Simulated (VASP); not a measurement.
# TiCo2 (I4_1/amd) in VASP: single point with PBEsol

Aim: the single point of TiCo2 with PBEsol.

Program: VASP 6.6.1. These are calculated values, not measurements. Logs are shortened: lines on timing, memory, paths and dates and some standing lists are left out, and cuts for length are marked.

### Step 1. The cell of the first run

It takes space group I4_1/amd (No. 141, tetragonal). The conventional cell has a = 4.263 Å, b = 4.263 Å, c = 6.291 Å, α = 90.00°, β = 90.00°, γ = 90.00°. Ti (site symmetry -4m2) has 12 Co at 2.51 to 2.59 Å and 4 Ti at 2.65 Å within 3.3 Å. Co (site symmetry 2/m) has 6 Co at 2.13 to 2.18 Å and 6 Ti at 2.51 to 2.59 Å within 2.8 Å.

### Step 2. Single point, PBEsol (strain -0.080 along x and y, -0.040 along z)

Input file INCAR:

```
SYSTEM = TiCo2
PREC = Accurate
ENCUT = 520
EDIFF = 1E-6
ISMEAR = 0
SIGMA = 0.15
LREAL = .FALSE.
LASPH = .TRUE.
NELM = 100
ALGO = Fast
ISIF = 2
LWAVE = .FALSE.
LCHARG = .TRUE.
GGA = PS
LELF = .TRUE.
LVHAR = .TRUE.
NBANDS = 39
```

Input file KPOINTS:

```
Automatic mesh
0
G
  12 12 12
  0 0 0
```

Input file POSCAR:

```
TiCo2
1.0
    0.0000000000      3.0142128540      3.1452655868
    3.0142128540      0.0000000000      3.1452655868
    3.0142128540      3.0142128540      0.0000000000
Ti Co
2 4
Direct
    0.5000000000      0.5000000000      0.5000000000
    0.7500000000      0.7500000000      0.7500000000
    0.1250000000      0.1250000000      0.1250000000
    0.6250000000      0.1250000000      0.1250000000
    0.1250000000      0.1250000000      0.6250000000
    0.1250000000      0.6250000000      0.1250000000
```

Potentials or basis: VASP PAW PBE potentials, release 64 (Ti_sv, Co).

Started as:

```sh
$ cat potpaw_PBE.64/Ti_sv/POTCAR potpaw_PBE.64/Co/POTCAR > POTCAR
$ mpirun -np 1 vasp_std > vasp.out
```

OUTCAR:

```text
SYSTEM = TiCo2
   PREC = Accurate
   ENCUT = 520
   EDIFF = 1E-6
   ISMEAR = 0
   LREAL = .FALSE.
   LASPH = .TRUE.
   NELM = 100
   ISIF = 2
   GGA = PS

 ion  position               nearest neighbor table
   1  0.500  0.500  0.500-   3 2.51   5 2.51   3 2.51   5 2.51   4 2.51   6 2.51   4 2.51   6 2.51
                             5 2.59   3 2.59   4 2.59   6 2.59   2 2.65   2 2.65   2 2.65   2 2.65
   2  0.750  0.750  0.750-   4 2.51   6 2.51   4 2.51   6 2.51   3 2.51   5 2.51   3 2.51   5 2.51
                             5 2.59   3 2.59   4 2.59   6 2.59   1 2.65   1 2.65   1 2.65   1 2.65
   3  0.125  0.125  0.125-   5 2.13   5 2.13   6 2.18   4 2.18   6 2.18   4 2.18   1 2.51   2 2.51
                             1 2.51   2 2.51   1 2.59   2 2.59
   4  0.625  0.125  0.125-   6 2.13   6 2.13   3 2.18   3 2.18   5 2.18   5 2.18   2 2.51   2 2.51
                             1 2.51   1 2.51   2 2.59   1 2.59
   5  0.125  0.125  0.625-   3 2.13   3 2.13   4 2.18   6 2.18   6 2.18   4 2.18   1 2.51   2 2.51
                             1 2.51   2 2.51   1 2.59   2 2.59
   6  0.125  0.625  0.125-   4 2.13   4 2.13   3 2.18   3 2.18   5 2.18   5 2.18   2 2.51   2 2.51
                             1 2.51   1 2.51   1 2.59   2 2.59

  LATTYP: Found a body centered tetragonal cell.
 ALAT       =     4.2627406980
 C/A-ratio  =     1.4757011086

  Lattice vectors:

 A1 = (  -3.0142128540,   0.0000000000,   3.1452655868)
 A2 = (   3.0142128540,   0.0000000000,   3.1452655868)
 A3 = (   0.0000000000,   3.0142128540,  -3.1452655868)

Analysis of symmetry for initial positions (statically):
=====================================================================
 Subroutine PRICEL returns:
 Original cell was already a primitive cell.

 Routine SETGRP: Setting up the symmetry group for a
 body centered tetragonal supercell.

 Subroutine GETGRP returns: Found 16 space group operations
 (whereof  8 operations were pure point group operations)
 out of a pool of 16 trial point group operations.

The static configuration has the point symmetry D_2d.
 The point group associated with its full space group is D_4h.

Analysis of symmetry for dynamics (positions and initial velocities):
=====================================================================
 Subroutine PRICEL returns:
 Original cell was already a primitive cell.

 Routine SETGRP: Setting up the symmetry group for a
 body centered tetragonal supercell.

 Subroutine GETGRP returns: Found 16 space group operations
 (whereof  8 operations were pure point group operations)
 out of a pool of 16 trial point group operations.

The dynamic configuration has the point symmetry D_2d.
 The point group associated with its full space group is D_4h.

 Subroutine INISYM returns: Found 16 space group operations
 (whereof  8 operations are pure point group operations),
 and found     1 'primitive' translations

----------------------------------------------------------------------------------------

                                     Primitive cell

  volume of cell :      57.1525

  direct lattice vectors                    reciprocal lattice vectors
     0.000000000  3.014212854  3.145265587    -0.165880787  0.165880787  0.158969087
     3.014212854  0.000000000  3.145265587     0.165880787 -0.165880787  0.158969087
     3.014212854  3.014212854  0.000000000     0.165880787  0.165880787 -0.158969087

  length of vectors
     4.356394695  4.356394695  4.262740698     0.283379678  0.283379678  0.283379678

  position of ions in fractional coordinates (direct lattice)
     0.500000000  0.500000000  0.500000000
     0.750000000  0.750000000  0.750000000
     0.125000000  0.125000000  0.125000000
     0.625000000  0.125000000  0.125000000
     0.125000000  0.125000000  0.625000000
     0.125000000  0.625000000  0.125000000

  ion indices of the primitive-cell ions
   primitive index   ion index
                 1           1
                 2           2
                 3           3
                 4           4
                 5           5
                 6           6

----------------------------------------------------------------------------------------

 KPOINTS: Automatic mesh

Automatic generation of k-mesh.
 Grid dimensions read from file:
 generate k-points for:   12   12   12

 Generating k-lattice:

  Cartesian coordinates                     Fractional coordinates (reciprocal lattice)
    -0.013823399  0.013823399  0.013247424     0.083333333  0.000000000  0.000000000
     0.013823399 -0.013823399  0.013247424     0.000000000  0.083333333  0.000000000
     0.013823399  0.013823399 -0.013247424     0.000000000  0.000000000  0.083333333

  Length of vectors
     0.023614973  0.023614973  0.023614973

  Shift w.r.t. Gamma in fractional coordinates (k-lattice)
     0.000000000  0.000000000  0.000000000

 Subroutine IBZKPT returns following result:
 ===========================================

 Found    163 irreducible k-points:

 Following reciprocal coordinates:
            Coordinates               Weight
  0.000000  0.000000  0.000000      1.000000
  0.083333  0.000000  0.000000      8.000000
  0.166667 -0.000000  0.000000      8.000000
  0.250000 -0.000000  0.000000      8.000000
  0.333333 -0.000000  0.000000      8.000000
  0.416667 -0.000000  0.000000      8.000000
[... 16 lines left out ...]
  0.500000  0.166667  0.000000      8.000000
 -0.416667  0.166667  0.000000      8.000000
 [... further k-points ...]
   k-points           NKPTS =    163   k-points in BZ     NKDIM =    163   number of bands    NBANDS=     39
   number of dos      NEDOS =    301   number of ions     NIONS =      6
   total plane-waves  NPLWV =  32768
   dimension x,y,z NGX =    32 NGY =   32 NGZ =   32
   dimension x,y,z NGXF=    64 NGYF=   64 NGZF=   64
   ions per type =               2   4
   NGX,Y,Z   is equivalent  to a cutoff of  12.21, 12.21, 12.48 a.u.
   NGXF,Y,Z  is equivalent  to a cutoff of  24.42, 24.42, 24.96 a.u.
 SYSTEM =  TiCo2
   PREC   = accura    normal or accurate (medium, high low for compatibility)
   ISTART =      0    job   : 0-new  1-cont  2-samecut
   ICHARG =      2    charge: 1-file 2-atom 10-const
   ISPIN  =      1    spin polarized calculation?
   LNONCOLLINEAR =      F non collinear calculations
   LSORBIT =      F    spin-orbit coupling
   LASPH  =      T    aspherical Exc in radial PAW
   ENCUT  =  520.0 eV  38.22 Ry    6.18 a.u.   8.10  8.10  7.93*2*pi/ulx,y,z
   NELM   =    100;   NELMIN=  2; NELMDL= -5     # of ELM steps
   EDIFF  = 0.1E-05   stopping-criterion for ELM
   LREAL  =      F    real-space projection
   EDIFFG = 0.1E-04   stopping-criterion for IOM
   NSW    =      0    number of steps for IOM
   IBRION =     -1    ionic relax: 0-MD 1-quasi-New 2-CG
   NFREE  =      0    steps in history (QN), initial steepest desc. (CG)
   ISIF   =      2    stress and relaxation
   ISYM   =      2    0-nonsym 1-usesym 2-fastsym
   POTIM  = 0.5000    time-step for ionic-motion
   TEBEG  =    0.0;   TEEND  =   0.0 temperature during run
   PSTRESS=    0.0 pullay stress
   NELECT =      60.0000    total number of electrons
   NUPDOWN=      -1.0000    fix difference up-down
   EMIN   =  10.00;   EMAX   =-10.00  energy-range for DOS
   EFERMI =   0.00;   METHOD = LEGACY
   ISMEAR =     0;   SIGMA  =   0.15  broadening in eV -4-tet -1-fermi 0-gaus
   EFERMI_NEDOS =   21; number of points for ismear=-14 and -15
   IALGO  =     68    algorithm
   IMIX   =      4    mixing-type and parameters
     AMIX     =   0.40;   BMIX     =  1.00
     AMIX_MAG =   1.60;   BMIX_MAG =  1.00
  volume/ion in A,a.u.               =       9.53        64.28
  Fermi-wavevector in a.u.,A,eV,Ry     =   1.663848  3.144216 37.666214  2.768389
  Thomas-Fermi vector in A             =   2.750494
   LORBIT       =      0    0 simple, 1 ext, 2 COOP (PROOUT), +10 PAW based schemes
   GGA     = PS    functional components
   LHFCALC =     F    Hartree Fock is set to
   AEXX    =    0.0000 exact exchange contribution
   IVDW    =     0    specifies the selected vdW correction
   LEPSILON=     F    determine dielectric tensor
   LRPA    =     F    only Hartree local field effects (RPA)
 non-spin polarized calculation
 RMM-DIIS sequential band-by-band and
 Gauss-broadening in eV      SIGMA  =   0.15
  energy-cutoff  :      520.00
  volume of cell :       57.15
 maximum number of plane-waves:      1560
   NGX = 17   NGY = 17   NGZ = 15

 number of electron      59.9999996 magnetization

 Free energy of the ion-electron system (eV)
  ---------------------------------------------------
  ext. energy  EPLUGINS =         0.00000000
  ---------------------------------------------------
  free energy    TOTEN  =       -47.21219266 eV

  energy without entropy =      -47.13902145  energy(sigma->0) =      -47.17560705

 E-fermi :  13.8903     XC(G=0): -14.5459

 val. band max:       13.8838343200   @ k =  -0.3333   0.3333   0.0000
 cond. band min:      13.8935033521   @ k =   0.4167   0.0000   0.4167
 fundamental gap:      0.0096690321
 Fermi energy:        13.8903187267

 k-point     1 :       0.0000    0.0000    0.0000
  band No.  band energies     occupation
      1     -42.6034      2.00000
      2     -42.3563      2.00000
      3     -19.1693      2.00000
      4     -19.1431      2.00000
      5     -19.1431      2.00000
      6     -18.7202      2.00000
[... 31 lines left out ...]
     38      15.8363      0.00000
     39      17.3039      0.00000

 k-point     2 :       0.0833    0.0000    0.0000
  band No.  band energies     occupation
      1     -42.6001      2.00000
      2     -42.3595      2.00000
      3     -19.1709      2.00000
      4     -19.1462      2.00000
      5     -19.1435      2.00000
      6     -18.7209      2.00000
[... 913 lines left out ...]
     38      16.3042      0.00000
     39      17.1774      0.00000

 k-point    24 :      -0.4167    0.1667    0.0000
  band No.  band energies     occupation
      1     -42.5300      2.00000
      2     -42.4288      2.00000
      3     -19.2522      2.00000
      4     -19.1947      2.00000
      5     -19.0926      2.00000
      6     -18.7782      2.00000
[... 31 lines left out ...]
     38      16.1369      0.00000
     39      16.9809      0.00000

 [... further k-points ...]

------------------------ aborting loop because EDIFF is reached ----------------------------------------

  FORCE on cell =-STRESS in cart. coord.  units (eV):
  Direction    XX          YY          ZZ          XY          YZ          ZX
  --------------------------------------------------------------------------------------
  -------------------------------------------------------------------------------------
  Total       27.9813709     27.9813709     22.9540558      0.0000000      0.0000000      0.0000000
  in kB      784.4123392    784.4123392    643.4797153      0.0000000      0.0000000      0.0000000
  external PRESSURE =     737.4347979 kB  Pullay stress =       0.0000000 kB

 VOLUME and BASIS-vectors are now :
 -----------------------------------------------------------------------------
  energy-cutoff  :      520.00
  volume of cell :       57.15
      direct lattice vectors                 reciprocal lattice vectors
     0.000000000  3.014212854  3.145265587    -0.165880787  0.165880787  0.158969087
     3.014212854  0.000000000  3.145265587     0.165880787 -0.165880787  0.158969087
     3.014212854  3.014212854  0.000000000     0.165880787  0.165880787 -0.158969087

 POSITION                                       TOTAL-FORCE (eV/Angst)
 -----------------------------------------------------------------------------------
      3.01421      3.01421      3.14527         0.000000      0.000000     -0.000000
      4.52132      4.52132      4.71790         0.000000     -0.000000      0.000000
      0.75355      0.75355      0.78632        -0.000000     -0.000000      0.000000
      0.75355      2.26066      2.35895         0.000000      0.000000      0.000000
      2.26066      2.26066      0.78632         0.000000      0.000000     -0.000000
      2.26066      0.75355      2.35895        -0.000000      0.000000     -0.000000
 -----------------------------------------------------------------------------------
    total drift:                                0.000000     -0.000000      0.000000

  FREE ENERGIE OF THE ION-ELECTRON SYSTEM (eV)
  ---------------------------------------------------
  free  energy   TOTEN  =       -47.2121926585 eV

  energy  without entropy=      -47.1390214478  energy(sigma->0) =      -47.17560705
```

Wall time 18 min (1 thread of Intel Xeon 8259CL, shared host); peak memory 0.4 GiB.

What came out:

- Free energy: -47.2122 eV
- Pressure: 73.7 GPa
- Band gap on the k mesh: zero (bands 30 and 31 overlap by 0.95 eV)

Stress tensor (GPa, compression positive):
```
78.44  0.00  0.00
 0.00 78.44  0.00
 0.00  0.00 64.35
```

Caveat: the cell differs from its parent crystal (strain -0.080 along x and y, -0.040 along z); the cell stands under pressure; the PAW data sets were made with another functional, which shifts forces and pressure a little; the run has no spin polarisation. Spin polarisation is off, so any magnetic state and its effect on volume and gap are missing.
